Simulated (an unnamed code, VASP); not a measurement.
One calculation of C, two programs

INCAR

```
PREC = Accurate ; ENCUT = 600
EDIFF = 1E-6 ; ISMEAR = 0
SIGMA = 0.03 ; LREAL = F
LASPH = T ; NELM = 120
ALGO = Normal ; ISIF = 2
LWAVE = F ; LCHARG = F
GGA = PE ; IVDW = 12
NBANDS = 36 ; GGA_COMPAT = F
```

The input KPOINTS:

```
regular mesh
0
Gamma
  15 15 2
```

File POSCAR:

```
C
1.0
   -2.4647935466      0.0000000000      0.0000000000
   -1.2323967733     -2.1345738265      0.0000000000
   -0.4107989244     -0.7115246088     20.8066193286
C
12
Direct
    0.6666666667      0.5840650465      0.2478048605
    1.0000000000      0.6951761576      0.9144715272
    0.3333333333      0.1396206020      0.5811381939
    0.6666666667      0.6381460646      0.0855618061
    1.0000000000      0.7492571757      0.7522284728
    0.3333333333      0.1937016202      0.4188951395
    0.6666666667      0.5270414846      0.4188755462
    1.0000000000     -0.0285140710      0.0855422129
    0.3333333333      0.0825970401      0.7522088796
    0.6666666667      0.3618362932      0.9144911204
    1.0000000000     -0.1937192624      0.5811577871
    0.3333333333      0.2507251821      0.2478244538
```

Input for the unnamed code:

```yaml
crystal:
  lattice:
    - [-2.4647935466, 0.0, 0.0]
    - [-1.2323967733, -2.1345738265, 0.0]
    - [-0.4107989244, -0.7115246088, 20.8066193286]
  atoms:
    - { symbol: C, position: [0.6666666667, 0.5840650465, 0.2478048605] }
    - { symbol: C, position: [1.0, 0.6951761576, 0.9144715272] }
    - { symbol: C, position: [0.3333333333, 0.139620602, 0.5811381939] }
    - { symbol: C, position: [0.6666666667, 0.6381460646, 0.0855618061] }
    - { symbol: C, position: [1.0, 0.7492571757, 0.7522284728] }
    - { symbol: C, position: [0.3333333333, 0.1937016202, 0.4188951395] }
    - { symbol: C, position: [0.6666666667, 0.5270414846, 0.4188755462] }
    - { symbol: C, position: [1.0, -0.028514071, 0.0855422129] }
    - { symbol: C, position: [0.3333333333, 0.0825970401, 0.7522088796] }
    - { symbol: C, position: [0.6666666667, 0.3618362932, 0.9144911204] }
    - { symbol: C, position: [1.0, -0.1937192624, 0.5811577871] }
    - { symbol: C, position: [0.3333333333, 0.2507251821, 0.2478244538] }
basis:
  ecutwfc: 520.0
kpoints:
  mp_grid: { grid: [15, 15, 2] }
hamiltonian:
  xc: pbe
  pseudopotentials: { kind: paw, paw: { folder: soft_1 } }
  dispersion: d3bj
scf:
  occupations: { method: gaussian, width: 0.03 }
output:
  forces: true
  stress: true
  eigenvalues: true
```

Alike in both runs: task single point; functional PBE; dispersion D3(BJ); k mesh 15 × 15 × 2; occupations gaussian, width 0.03 eV; no spin polarisation.

|  | VASP | unnamed code |
| --- | --- | --- |
| version | VASP 6.6.1 | unnamed code |
| potentials or method | VASP PAW PBE potentials, release 64 (C) | scalar-relativistic, plane waves, PAW |
| plane-wave cutoff (eV) | 600 | 520 |
| valence electrons in the cell | 48 | 48 |

VASP gave:

```
gap on the k mesh at the Fermi level (eV)                     : 0.12
least direct gap on the mesh (eV)                             : 0.12
pressure (GPa)                                                : 0.0
traceless stress, the component that is largest in VASP (GPa) : -0.54
rms of the force components (eV/Å)                            : 0.006
```

Question: Estimate the unnamed code's values.

Answer: gap on the k mesh at the Fermi level (eV): 0.12; least direct gap on the mesh (eV): 0.12; pressure (GPa): 0.0; traceless stress, the component that is largest in VASP (GPa): -0.21; rms of the force components (eV/Å): 0.006.

Atom by atom the forces differ by 0.000 eV/Å (rms over components).

Cost of the runs:

- unnamed code: 100 s of wall time on 2 threads of an Arm Neoverse N1, started by `dft run input.yaml --threads 2 --pin off --max-ram 4096MiB --backend cpu --events-out ev --progress --plain --runs-dir out`.

Each run was timed once on a shared host, so it is rough. A time includes anything else that the run computed. The unnamed code was a development build. These times show the scale of the cost.
